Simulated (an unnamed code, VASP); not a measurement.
# Fe: VASP beside the unnamed code

File INCAR:

```
SYSTEM = Fe
  ALGO = Normal
  EDIFF = 1E-6
  ENCUT = 520
  GGA = PE
  ISIF = 2
  ISMEAR = -1
  ISPIN = 2
  LASPH = .True.
  LCHARG = .False.
  LMAXMIX = 4
  LORBIT = 11
  LREAL = .False.
  LWAVE = .False.
  MAGMOM = 2.5 2.5 2.5
  NBANDS = 23
  NELM = 150
  PREC = Accurate
  SIGMA = 0.1
```

File KPOINTS:

```
k-points
0
Gamma
  11 11 15
  0 0 0
```

File POSCAR:

```
Fe
1.0
    0.0000000000      2.8313533229     -2.8313533229
   -2.8313533229      0.0000000000      2.8313533229
    1.4156766615      1.4156766615      1.4156766615
Fe
3
Direct
    0.0000000000      0.0000000000      0.0000000000
    0.3333333330      0.6666666670      0.3333333330
    0.6666666670      0.3333333330      0.6666666670
```

Input for the unnamed code:

```yaml
crystal:
  lattice:
    - [0.0, 2.8313533229, -2.8313533229]
    - [-2.8313533229, 0.0, 2.8313533229]
    - [1.4156766615, 1.4156766615, 1.4156766615]
  atoms:
    - { symbol: Fe, position: [0.0, 0.0, 0.0], spin: 2.5 }
    - { symbol: Fe, position: [0.333333333, 0.666666667, 0.333333333], spin: 2.5 }
    - { symbol: Fe, position: [0.666666667, 0.333333333, 0.666666667], spin: 2.5 }
magnetization:
  spin_polarized: true
kpoints:
  mp_grid: { grid: [11, 11, 15] }
scf:
  occupations: { method: fermi_dirac, width: 0.1 }
hamiltonian:
  xc: pbe
  pseudopotentials: { kind: paw }
output:
  forces: true
  stress: true
  eigenvalues: true
  write_density: true
  write_potential: true
  elf: true
  volumetric_format: npy
```

Alike in both runs: task single point; functional PBE; k mesh 11 × 11 × 15; occupations fermi-dirac, width 0.1 eV; collinear spin.

```csv
,VASP,unnamed code
version,VASP 6.6.1,unnamed code
potentials or method,"VASP PAW PBE potentials, release 64 (Fe)","PAW with the unnamed code's default frozen-core files, scalar-relativistic"
plane-wave cutoff (eV),520,420
valence electrons in the cell,24,48
```

```tsv
	VASP	unnamed code	unnamed code less VASP
pressure (GPa)	0.0	0.2	+0.14
net moment per atom (μB)	2.18	2.16	-0.019
size of the moment on the site where the two differ most (μB)	2.18	2.21	+0.031
```

Site moments also hang on the region over which each program counts them. VASP's potentials hold 24 valence electrons a cell and the unnamed code's 48, so a difference there can come from the potentials and not from the codes.

How long it took:

- unnamed code: 16 s of wall time on 3 threads of an Arm Neoverse V2, started by `dft run input.yaml --threads 3 --pin off --max-ram 9216MiB --backend cpu --events-out ev --progress --plain --runs-dir out`.

Each run was timed once on a host shared with other jobs, which can slow it. A run may also have computed things that aren't shown. The unnamed code was a development build. These times show the scale of the cost.
